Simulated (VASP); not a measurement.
Here is a VASP 6.6.1 calculation.

File INCAR:

```
ALGO     = Normal         # electronic algorithm
EDIFF    = 1E-7           # SCF threshold, eV
ENCUT    = 520            # plane-wave cutoff, eV
GGA      = PS             # functional
ISIF     = 2              # what is computed and relaxed
ISMEAR   = -1             # smearing method
ISPIN    = 2              # spin polarisation
LASPH    = T              # aspherical terms in the spheres
LCHARG   = T              # write CHGCAR
LELF     = T              # ELF
LMAXMIX  = 4              # l up to which the mixer works
LORBIT   = 11             # projections on sites
LREAL    = F              # projectors in reciprocal space
LVHAR    = T            
LWAVE    = F              # write WAVECAR
MAGMOM   = 6              # initial moments
NBANDS   = 14             # bands
NELM     = 150            # most SCF steps
NUPDOWN  = 6.0            # fixed moment
PREC     = Accurate       # precision mode
SIGMA    = 0.05           # smearing width, eV
```

File KPOINTS:

```
k-points
0
Gamma
  11 11 11
```

File POSCAR:

```
Fe
1.0
    0.0000000000      1.9417396906      1.9651051623
    1.4984397099      0.0000000000      1.9651051623
    1.4984397099      1.9417396906      0.0000000000
Fe
1
Direct
    0.0000000000      0.0000000000      0.0000000000
```

Potentials or basis: VASP PAW PBE potentials, release 64 (Fe).

Launch:

```console
$ cat potpaw_PBE.64/Fe/POTCAR > POTCAR
$ mpirun -np 1 vasp_std > vasp.out
```

Problem. Predict the pressure.

Solution. 215.2 GPa.

Stress tensor (GPa, compression positive):
```
213.69   0.00   0.00
  0.00 217.77   0.00
  0.00   0.00 213.99
```

Caveat: the cell stands under pressure; the PAW data sets were made with another functional, which shifts forces and pressure a little; the total moment is fixed, so each spin has its own Fermi level and the state may be an excited one.

The PBEsol single point behind this took 37 s of wall time on one MPI rank of Intel Xeon Platinum 8559C (Emerald Rapids). The host was shared with other jobs.
